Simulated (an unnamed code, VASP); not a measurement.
## One calculation of Al2Si, two programs

```
Al Si
1.0
     3.25753    0.00000    0.00000
     0.00000    3.25753    0.00000
     0.00000    0.00000    5.35830
Al Si
2 1
Direct
  0.50000 0.50000 0.25607
  0.50000 0.50000 0.74393
  0.00000 0.00000 0.00000
```

Change from the starting cell: species swapped into the Ga2Cu type (P4/mmm, No. 123).

Alike in both runs: task relaxation of cell and atoms; functional PBE; k mesh 14 × 14 × 10; occupations gaussian, width 0.1 eV; no spin polarisation.

```csv
,VASP,unnamed code
version,VASP 6.6.1,unnamed code
potentials or method,"VASP PAW PBE potentials, release 64 (Al, Si)","scalar-relativistic, plane waves, PAW"
plane-wave cutoff (eV),500,420
valence electrons in the cell,10,10
```

The unnamed code gave:

| Quantity | Value |
| --- | --- |
| gap on the k mesh at the Fermi level, each at its own relaxed structure (eV) | none |
| relaxed volume (Å³/atom) | 18.95 |
| relaxed length of the cell vector where the two differ most in proportion (Å) | 5.361 |

**Question.** Estimate VASP's values.

**Answer.** gap on the k mesh at the Fermi level, each at its own relaxed structure (eV): none; relaxed volume (Å³/atom): 18.95; relaxed length of the cell vector where the two differ most in proportion (Å): 5.358.

A gap of «none» marks a metal or a gap that the smearing closes.

Noted on VASP's run: the relaxation stopped at its first step, so nothing moved.

Run times:

- unnamed code: 24 s of wall time on 1 thread of an Arm Neoverse V1, started by `dft run input.yaml --threads 1 --pin off --max-ram 2560MiB --backend cpu --events-out ev --progress --plain --runs-dir out`.

Each run was timed once on a host shared with other jobs, which can slow it. The unnamed code's time covers its whole relaxation, of 3 steps. The unnamed code was a development build. These times show the scale of the cost.
